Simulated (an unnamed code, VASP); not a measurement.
# Sr in VASP and in the unnamed code

INCAR

```
ALGO = Fast
EDIFF = 1E-6
ENCUT = 520
GGA = PS
ISIF = 2
ISMEAR = 0
LASPH = T
LCHARG = F
LREAL = F
LWAVE = F
NBANDS = 11
NELM = 60
PREC = Accurate
SIGMA = 0.15
```

File KPOINTS:

```
k-points
0
Gamma
  16 16 16
```

File POSCAR:

```
Sr
1.0
   -2.3858802560      2.3858802560      2.5051742688
    2.3858802560     -2.3858802560      2.5051742688
    2.3858802560      2.3858802560     -2.5051742688
Sr
1
Direct
    0.0000000000      0.0000000000      0.0000000000
```

Input for the unnamed code:

```yaml
crystal:
  lattice:
    - [-2.385880256, 2.385880256, 2.5051742688]
    - [2.385880256, -2.385880256, 2.5051742688]
    - [2.385880256, 2.385880256, -2.5051742688]
  atoms:
    - { symbol: Sr, position: [0.0, 0.0, 0.0] }
basis:
  ecutwfc: 420
kpoints:
  mp_grid: { grid: [16, 16, 16] }
hamiltonian:
  xc: pbesol
scf:
  occupations: { method: gaussian, width: 0.15 }
output:
  forces: true
  stress: true
  eigenvalues: true
```

Alike in both runs: task single point; functional PBEsol; k mesh 16 × 16 × 16; occupations gaussian, width 0.15 eV; no spin polarisation.

|  | VASP | unnamed code |
| --- | --- | --- |
| version | VASP 6.6.1 | unnamed code |
| potentials or method | VASP PAW PBE potentials, release 64 (Sr_sv) | scalar-relativistic, plane waves, PAW |
| plane-wave cutoff (eV) | 520 | 420 |
| valence electrons in the cell | 10 | 10 |

```csv
,VASP,unnamed code,unnamed code less VASP
gap on the k mesh at the Fermi level (eV),none,none,-
pressure (GPa),-1.1,-1.1,-0.01
```

VASP's potentials were made for PBE, not for PBEsol. A gap of «none» marks a metal or a gap that the smearing closes.

Cost of the runs:

|  | VASP | unnamed code |
| --- | --- | --- |
| wall time | not given | 14 s |
| run on | 1 core | 1 thread |
| processor | AMD EPYC 7R13 (Zen 3) | Arm Neoverse N1 |
| launch command | `mpirun -np 1 vasp_std > vasp.out` | `dft run input.yaml --threads 1 --pin off --max-ram 2560MiB --backend cpu --events-out ev --progress --plain --runs-dir out` |

Each run was timed once on a host shared with other jobs, which can slow it. A run may also have computed things that aren't shown. The unnamed code was a development build. These times show the scale of the cost.
